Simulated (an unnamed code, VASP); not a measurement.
# SnO in VASP and in the unnamed code

```
Sn O
1.0
     0.00000    2.11354    2.11354
     2.11354    0.00000    2.11354
     2.11354    2.11354    0.00000
Sn O
1 1
Cartesian
  0.0000 0.0000 0.0000
  2.1135 2.1135 2.1135
```

Alike in both runs: task relaxation of cell and atoms; functional PBE; k mesh 8 × 8 × 8; occupations gaussian, width 0.1 eV; no spin polarisation.

|  | VASP | unnamed code |
| --- | --- | --- |
| version | VASP 6.6.1 | unnamed code |
| potentials or method | VASP PAW PBE potentials, release 64 (Sn_d, O), cutoff 600 eV | scalar-relativistic, plane waves, PAW |
| valence electrons in the cell | 20 | 20 |

The unnamed code gave:

```
gap on the k mesh at the Fermi level, each at its own relaxed structure (eV) : 0.89
relaxed volume (Å³/atom)                                                     : 16.76
relaxed length of the cell vector where the two differ most in proportion (Å)              : 3.619
```

Q: What did VASP give for the same quantities?

A: gap on the k mesh at the Fermi level, each at its own relaxed structure (eV): 0.89; relaxed volume (Å³/atom): 16.37; relaxed length of the cell vector where the two differ most in proportion (Å): 3.591.

Noted on VASP's run: the volume moved by over 15 %.

Cost of the runs:

|  | VASP | unnamed code |
| --- | --- | --- |
| wall time | not given | 23 s |
| run on | 1 core | 1 thread |
| processor | Intel Xeon 8259CL | Intel Xeon at 2.5 GHz (Skylake/Cascade Lake) |
| launch command | `mpirun -np 1 vasp_std > vasp.out` | `dft run input.yaml --threads 1 --pin off --max-ram 2560MiB --backend cpu --events-out ev --progress --plain --runs-dir out` |

Each time is that of a single run on a host shared with other jobs, which can slow it. The unnamed code's time covers its whole relaxation, of 10 steps. The unnamed code was a development build.
